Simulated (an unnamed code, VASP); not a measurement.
## One calculation of Lu, two programs

```
Lu
1.0
     3.51805    0.00000    0.00000
    -1.75903    3.04672    0.00000
     0.00000    0.00000    5.44608
Lu
2
Direct
  0.33333 0.66667 0.25000
  0.66667 0.33333 0.75000
```

Alike in both runs: task single point; functional PBE; k mesh 12 × 12 × 7; occupations fermi-dirac, width 0.03 eV; non-collinear spin, spin-orbit coupling.

|  | VASP | unnamed code |
| --- | --- | --- |
| version | VASP 6.6.1 | unnamed code |
| potentials or method | VASP PAW PBE potentials, release 64 (Lu), cutoff 600 eV | all-electron LAPW |

```tsv
	VASP	unnamed code	unnamed code less VASP
pressure (GPa)	0.0	-0.5	-0.42
traceless stress, the component that is largest in VASP (GPa)	0.29	0.33	+0.041
```

The unnamed code ran all-electron here, and VASP with PAW potentials.

Cost of the runs:

- unnamed code: 6.1 min of wall time on 1 thread of an Arm Neoverse V1, started by `dft run input.yaml --threads 1 --pin off --max-ram 2048MiB --backend cpu --events-out ev --progress --plain --runs-dir out`.

Each time is that of a single run on a host shared with other jobs, which can slow it. A run may also have computed things that aren't shown. The unnamed code was a development build.
